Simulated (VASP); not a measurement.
Write the native input for VASP 6.6.1 that does the following.

* Task: single point
* Functional: LDA
* Potentials or basis: VASP PAW LDA potentials, release 64 (Bi_d, As)
* Cutoff: 500 eV
* k mesh: 12 × 12 × 12
* Occupations: fermi-dirac, width 0.15 eV
* Spin: no spin polarisation
* Dipole correction: no
* Further INCAR settings: ALGO = Normal; EDIFF = 1e-06; NBANDS = 17

The structure of BiAs lies in POSCAR:

```
BiAs
1.0
    3.6474000000      0.0000000000      0.0000000000
    0.0000000000      3.6474000000      0.0000000000
    0.0000000000      0.0000000000      3.6474000000
Bi As
1 1
Direct
    0.0000000000      0.0000000000      0.0000000000
    0.5000000000      0.5000000000      0.5000000000
```

These files were run (other wordings do the same):

INCAR

```
SYSTEM = BiAs
PREC = Accurate ; ENCUT = 500
EDIFF = 1E-6 ; ISMEAR = -1
SIGMA = 0.15 ; LREAL = .FALSE.
LASPH = .TRUE. ; NELM = 120
ALGO = Normal ; ISIF = 2
LWAVE = .FALSE. ; LCHARG = .FALSE.
NBANDS = 17 ; GGA_COMPAT = .FALSE.
```

KPOINTS

```
Automatic mesh
0
G
  12 12 12
  0 0 0
```

Potentials or basis: VASP PAW LDA potentials, release 64 (Bi_d, As).

Run with:

```sh
$ cat potpaw_LDA.64/Bi_d/POTCAR potpaw_LDA.64/As/POTCAR > POTCAR
$ mpirun -np 1 vasp_std > vasp.out
```

Results of the run:

| Item | Value |
| --- | --- |
| Pressure | -2.3 GPa |
| Band gap on the k mesh | zero (bands 10 and 11 overlap by 3.47 eV) |

Caveat: spin-orbit coupling is left out, which moves the levels of the heavy elements.

It took 29 s on 1 thread of Intel Xeon 8481C, on a shared host, peak memory 0.19 GiB.
